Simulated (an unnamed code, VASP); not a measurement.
# Two plane-wave programs on Nb

```
Nb
1.0
    -1.74715    1.74715    1.58075
     1.74715   -1.74715    1.58075
     1.74715    1.74715   -1.58075
Nb
1
Cartesian
  0.0000 0.0000 0.0000
```

Change from the starting cell: strain +0.050 along x and y, -0.050 along z, atoms carried along.

Alike in both runs: task single point; functional r2SCAN; k mesh 20 × 20 × 20; occupations gaussian, width 0.15 eV; no spin polarisation.

|  | VASP | unnamed code |
| --- | --- | --- |
| version | VASP 6.6.1 | unnamed code |
| potentials or method | VASP PAW PBE potentials, release 64 (Nb_sv) | scalar-relativistic, plane waves, PAW |
| plane-wave cutoff (eV) | 520 | 500 |
| valence electrons in the cell | 13 | 13 |

|  | VASP | unnamed code | unnamed code less VASP |
| --- | --- | --- | --- |
| gap on the k mesh at the Fermi level (eV) | none | none | - |
| pressure (GPa) | -10.1 | -10.0 | +0.14 |
| traceless stress, the component that is largest in VASP (GPa) | 4.62 | 4.65 | +0.033 |

VASP's potentials were made for PBE, not for r2SCAN. A gap of «none» marks a metal or a gap that the smearing closes.
